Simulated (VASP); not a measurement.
# Si3N4 (P31c) in VASP: single point with PBEsol

Aim: the single point of Si3N4 with PBEsol.

Program: VASP 6.6.1. These are calculated values, not measurements. Logs are shortened: lines on timing, memory, paths and dates and some standing lists are left out, and cuts for length are marked.

**1. The cell of the first run**

Symmetry: P31c, No. 159, trigonal system. The conventional cell has a = 7.771 Å, b = 7.771 Å, c = 5.634 Å, α = 90.00°, β = 90.00°, γ = 120.00°. Within 2.3 Å of Si (site symmetry 1) lie 4 N at 1.73 to 1.75 Å. Si (site symmetry 1) has 4 N at 1.73 to 1.74 Å within 2.3 Å. Within 2.3 Å of N (site symmetry 3) lie 3 Si at 1.73 Å. Within 2.3 Å of N (site symmetry 3) lie 3 Si at 1.73 Å. Within 2.3 Å of N (site symmetry 1) lie 3 Si at 1.74 to 1.75 Å. Within 2.3 Å of N (site symmetry 1) lie 3 Si at 1.73 to 1.75 Å.

**2. Single point, PBEsol**

Contents of INCAR:

```
SYSTEM = Si3N4
ALGO = Normal
EDIFF = 1E-6
ENCUT = 600
GGA = PS
GGA_COMPAT = .FALSE.
ISIF = 2
ISMEAR = 0
LASPH = .TRUE.
LCHARG = .FALSE.
LREAL = .FALSE.
LWAVE = .FALSE.
NBANDS = 84
NELM = 120
PREC = Accurate
SIGMA = 0.02
```

Contents of KPOINTS:

```
k-points
0
G
  6 6 4
  0 0 0
```

Contents of POSCAR:

```
Si3N4
1.0
    7.7712201533      0.0000000000      0.0000000000
   -3.8856100766      6.7300740711      0.0000000000
    0.0000000000      0.0000000000      5.6335350212
Si N
12 16
Direct
    0.5117335538      0.0825068283      0.1928619678
    0.9174931717      0.4292267255      0.1928619678
    0.5707732745      0.4882664462      0.1928619678
    0.0825068283      0.5117335538      0.6928619678
    0.4292267255      0.9174931717      0.6928619678
    0.4882664462      0.5707732745      0.6928619678
    0.1675230288      0.2534387294      0.9854755626
    0.7465612706      0.9140842994      0.9854755626
    0.0859157006      0.8324769712      0.9854755626
    0.2534387294      0.1675230288      0.4854755626
    0.9140842994      0.7465612706      0.4854755626
    0.8324769712      0.0859157006      0.4854755626
    0.0000000000      0.0000000000      0.9862722600
    0.0000000000      0.0000000000      0.4862722600
    0.3333333333      0.6666666667      0.6363629930
    0.6666666667      0.3333333333      0.1363629930
    0.3442431827      0.9547242768      0.9655991835
    0.0452757232      0.3895189059      0.9655991835
    0.6104810941      0.6557568173      0.9655991835
    0.9547242768      0.3442431827      0.4655991835
    0.3895189059      0.0452757232      0.4655991835
    0.6557568173      0.6104810941      0.4655991835
    0.3190699873      0.3151117306      0.2317848684
    0.6848882694      1.0039582567      0.2317848684
   -0.0039582567      0.6809300127      0.2317848684
    0.3151117306      0.3190699873      0.7317848684
    1.0039582567      0.6848882694      0.7317848684
    0.6809300127     -0.0039582567      0.7317848684
```

Potentials or basis: VASP PAW PBE potentials, release 64 (Si, N).

Started as:

```
cat potpaw_PBE.64/Si/POTCAR potpaw_PBE.64/N/POTCAR > POTCAR
mpirun -np 1 vasp_std > vasp.out
```

OUTCAR:

```text
SYSTEM = Si3N4
   EDIFF = 1E-6
   ENCUT = 600
   GGA = PS
   ISIF = 2
   ISMEAR = 0
   LASPH = .TRUE.
   LREAL = .FALSE.
   NELM = 120
   PREC = Accurate

 ion  position               nearest neighbor table
   1  0.512  0.083  0.193-  16 1.73  17 1.74  24 1.75  21 1.75  10 2.92   3 2.95   2 2.95   8 2.97
                            12 2.98   5 3.03   5 3.03   9 3.11
   2  0.917  0.429  0.193-  16 1.73  18 1.74  25 1.75  20 1.75  12 2.92   1 2.95   3 2.95   9 2.97
                            11 2.98   4 3.03   4 3.03   7 3.11
   3  0.571  0.488  0.193-  16 1.73  19 1.74  23 1.75  22 1.75  11 2.92   1 2.95   2 2.95   7 2.97
                            10 2.98   6 3.03   6 3.03   8 3.11
   4  0.083  0.512  0.693-  15 1.73  20 1.74  27 1.75  18 1.75   7 2.92   5 2.95   6 2.95  11 2.97
                             9 2.98   2 3.03   2 3.03  12 3.11
   5  0.429  0.917  0.693-  15 1.73  21 1.74  28 1.75  17 1.75   9 2.92   6 2.95   4 2.95  12 2.97
                             8 2.98   1 3.03   1 3.03  10 3.11
   6  0.488  0.571  0.693-  15 1.73  22 1.74  26 1.75  19 1.75   8 2.92   5 2.95   4 2.95  10 2.97
                             7 2.98   3 3.03   3 3.03  11 3.11
   7  0.168  0.253  0.985-  23 1.73  13 1.73  26 1.74  18 1.74   4 2.92   3 2.97   6 2.98   9 3.00
                             8 3.00  10 3.04  10 3.04   2 3.11
   8  0.747  0.914  0.985-  24 1.73  13 1.73  28 1.74  19 1.74   6 2.92   1 2.97   5 2.98   9 3.00
                             7 3.00  12 3.04  12 3.04   3 3.11
   9  0.086  0.832  0.985-  25 1.73  13 1.73  27 1.74  17 1.74   5 2.92   2 2.97   4 2.98   7 3.00
[... 9 lines left out ...]
  15  0.333  0.667  0.636-   5 1.73   4 1.73   6 1.73
  16  0.667  0.333  0.136-   2 1.73   1 1.73   3 1.73
  17  0.344  0.955  0.966-   1 1.74   9 1.74   5 1.75
  18  0.045  0.390  0.966-   2 1.74   7 1.74   4 1.75
[... 8 lines left out ...]
  27  0.004  0.685  0.732-  11 1.73   9 1.74   4 1.75
  28  0.681  0.996  0.732-  12 1.73   8 1.74   5 1.75

  LATTYP: Found a hexagonal cell.
 ALAT       =     7.7712201533
 C/A-ratio  =     0.7249228448

  Lattice vectors:

 A1 = (   7.7712201533,   0.0000000000,   0.0000000000)
 A2 = (  -3.8856100766,   6.7300740711,   0.0000000000)
 A3 = (   0.0000000000,   0.0000000000,   5.6335350212)

Analysis of symmetry for initial positions (statically):
=====================================================================
 Subroutine PRICEL returns:
 Original cell was already a primitive cell.

 Routine SETGRP: Setting up the symmetry group for a
 hexagonal supercell.

 Subroutine GETGRP returns: Found  6 space group operations
 (whereof  3 operations were pure point group operations)
 out of a pool of 24 trial point group operations.

The static configuration has the point symmetry C_3 .
 The point group associated with its full space group is C_3v.

[... 173 lines left out ...]
   TEBEG  =    0.0;   TEEND  =   0.0 temperature during run
   PSTRESS=    0.0 pullay stress
   NELECT =     128.0000    total number of electrons
   NUPDOWN=      -1.0000    fix difference up-down
   EMIN   =  10.00;   EMAX   =-10.00  energy-range for DOS
   EFERMI =   0.00;   METHOD = LEGACY
   ISMEAR =     0;   SIGMA  =   0.02  broadening in eV -4-tet -1-fermi 0-gaus
   EFERMI_NEDOS =   21; number of points for ismear=-14 and -15
   IALGO  =     38    algorithm
   IMIX   =      4    mixing-type and parameters
     AMIX     =   0.40;   BMIX     =  1.00
     AMIX_MAG =   1.60;   BMIX_MAG =  1.00
  volume/ion in A,a.u.               =      10.52        71.01
  Fermi-wavevector in a.u.,A,eV,Ry     =   1.239885  2.343043 20.916444  1.537315
  Thomas-Fermi vector in A             =   2.374349
   LORBIT       =      0    0 simple, 1 ext, 2 COOP (PROOUT), +10 PAW based schemes
   GGA     = PS    functional components
   LHFCALC =     F    Hartree Fock is set to
   AEXX    =    0.0000 exact exchange contribution
   IVDW    =     0    specifies the selected vdW correction
   LEPSILON=     F    determine dielectric tensor
   LRPA    =     F    only Hartree local field effects (RPA)
 non-spin polarized calculation
 Gauss-broadening in eV      SIGMA  =   0.02
  energy-cutoff  :      600.00
  volume of cell :      294.64
 maximum number of plane-waves:      9880
 NGX is ok and might be reduce to    64
   NGX = 31   NGY = 31   NGZ = 23

 number of electron     127.9999997 magnetization

 Free energy of the ion-electron system (eV)
  ---------------------------------------------------
  ext. energy  EPLUGINS =         0.00000000
  ---------------------------------------------------
  free energy    TOTEN  =      -240.78167423 eV

  energy without entropy =     -240.78167423  energy(sigma->0) =     -240.78167423

 E-fermi :   6.4649     XC(G=0): -10.9595

 val. band max:        6.3327502824   @ k =   0.3333   0.3333   0.0000
 cond. band min:      10.8768242192   @ k =   0.0000   0.0000   0.0000
 fundamental gap:      4.5440739368
 Fermi energy:         6.4649006710

 k-point     1 :       0.0000    0.0000    0.0000
  band No.  band energies     occupation
      1     -11.6954      2.00000
      2     -10.1072      2.00000
      3     -10.1072      2.00000
      4      -9.6508      2.00000
      5      -9.6508      2.00000
      6      -9.6011      2.00000
[... 1885 lines left out ...]
     75      13.1163      0.00000
     76      13.3862      0.00000
 [bands above 76 left out]

------------------------ aborting loop because EDIFF is reached ----------------------------------------

  FORCE on cell =-STRESS in cart. coord.  units (eV):
  Direction    XX          YY          ZZ          XY          YZ          ZX
  --------------------------------------------------------------------------------------
  -------------------------------------------------------------------------------------
  Total        0.2226648      0.2226648      0.1386376      0.0000000     -0.0000000      0.0000000
  in kB        1.2107992      1.2107992      0.7538789      0.0000000     -0.0000000      0.0000000
  external PRESSURE =       1.0584924 kB  Pullay stress =       0.0000000 kB

 VOLUME and BASIS-vectors are now :
 -----------------------------------------------------------------------------
  energy-cutoff  :      600.00
  volume of cell :      294.64
      direct lattice vectors                 reciprocal lattice vectors
     7.771220153  0.000000000  0.000000000     0.128679922  0.074293387  0.000000000
    -3.885610077  6.730074071  0.000000000     0.000000000  0.148586775  0.000000000
     0.000000000  0.000000000  5.633535021     0.000000000  0.000000000  0.177508438

 POSITION                                       TOTAL-FORCE (eV/Angst)
 -----------------------------------------------------------------------------------
      3.65620      0.55528      1.08649        -0.002626     -0.011330     -0.004397
      5.46223      2.88873      1.08649         0.011125      0.003391     -0.004397
      2.53839      3.28607      1.08649        -0.008499      0.007939     -0.004397
     -1.34722      3.44400      3.90326        -0.008499     -0.007939     -0.004397
     -0.22941      6.17480      3.90326        -0.002626      0.011330     -0.004397
      1.57662      3.84135      3.90326         0.011125     -0.003391     -0.004397
[... 20 lines left out ...]
     -2.63045      4.60935      4.12254        -0.001715      0.000460      0.002377
      1.42143      6.70343      4.12254         0.001256      0.001255      0.002377
 -----------------------------------------------------------------------------------
    total drift:                                0.000001      0.000001      0.000848

  FREE ENERGIE OF THE ION-ELECTRON SYSTEM (eV)
  ---------------------------------------------------
  free  energy   TOTEN  =      -240.7816742322 eV

  energy  without entropy=     -240.7816742322  energy(sigma->0) =     -240.78167423
```

stdout:

```text
POSCAR found type information on POSCAR SiN
 POSCAR found :  2 types and      28 ions
 scaLAPACK will be used
 -----------------------------------------------------------------------------
|                                                                             |
|                                                                             |
|     You have a (more or less) 'large supercell' and for larger cells it     |
|     might be more efficient to use real-space projection operators.         |
|     Therefore, try LREAL= Auto in the INCAR file.                           |
|     Mind: For very accurate calculation, you might also keep the            |
|     reciprocal projection scheme (i.e. LREAL=.FALSE.).                      |
|                                                                             |
 -----------------------------------------------------------------------------

 -----------------------------------------------------------------------------
|                                                                             |
|                                                                             |
|     You enforced a specific xc type in the INCAR file but a different       |
|     I HOPE YOU KNOW WHAT YOU ARE DOING!                                     |
|                                                                             |
 -----------------------------------------------------------------------------

 LDA part: xc-table for (Slater+PW92), standard interpolation
 POSCAR, INCAR and KPOINTS ok, starting setup
 FFT: planning ... GRIDC
 FFT: planning ... GRID_SOFT
 FFT: planning ... GRID
 WAVECAR not read
 entering main loop
```

It took 29 min on 1 thread of Oxide Virtual Turin-like, shared host; peak memory 0.72 GiB.

What came out:

```yaml
Free_energy: -240.7817 eV
Pressure: 0.1 GPa
Largest_force: 0.012 eV/Å
Band_gap_on_the_k_mesh: 4.54 eV (least direct gap 4.61 eV)
```

Forces in eV/Å, atoms in the order of the input:
```
Si  -0.003 -0.011 -0.004
Si   0.011  0.003 -0.004
Si  -0.008  0.008 -0.004
Si  -0.008 -0.008 -0.004
Si  -0.003  0.011 -0.004
Si   0.011 -0.003 -0.004
Si   0.000  0.000  0.000
Si   0.000  0.000  0.000
Si   0.000  0.000  0.000
Si   0.000  0.000  0.000
Si   0.000  0.000  0.000
Si   0.000  0.000  0.000
N    0.000  0.000  0.001
N    0.000  0.000  0.001
N    0.000  0.000 -0.005
N    0.000  0.000 -0.005
N   -0.002  0.003  0.003
N   -0.002 -0.003  0.003
N    0.004  0.000  0.003
N    0.004  0.000  0.003
N   -0.002 -0.003  0.003
N   -0.002  0.003  0.003
N   -0.002  0.000  0.002
N    0.001 -0.001  0.002
N    0.000  0.002  0.002
N    0.000 -0.002  0.002
N   -0.002  0.000  0.002
N    0.001  0.001  0.002
```

Levels at points of the mesh, in eV from the valence-band top:
```csv
k point,band 60,band 61,band 62,band 63,band 64,band 65,band 66,band 67,band 68,band 69
"(0.00, 0.00, 0.00)",-0.75,-0.75,-0.70,-0.38,-0.06,4.54,4.54,4.86,5.25,5.25
"(0.50, 0.00, 0.00)",-1.02,-0.85,-0.69,-0.57,0.00,4.86,5.09,5.19,5.53,5.67
"(0.00, 0.00, 0.50)",-1.00,-1.00,-1.00,-0.51,-0.51,5.87,5.87,5.87,5.87,6.46
"(0.50, 0.00, 0.50)",-1.22,-1.01,-1.01,-0.59,-0.59,5.19,5.19,5.46,5.46,6.16
```

Caveat: the PAW data sets were made with another functional, which shifts forces and pressure a little.
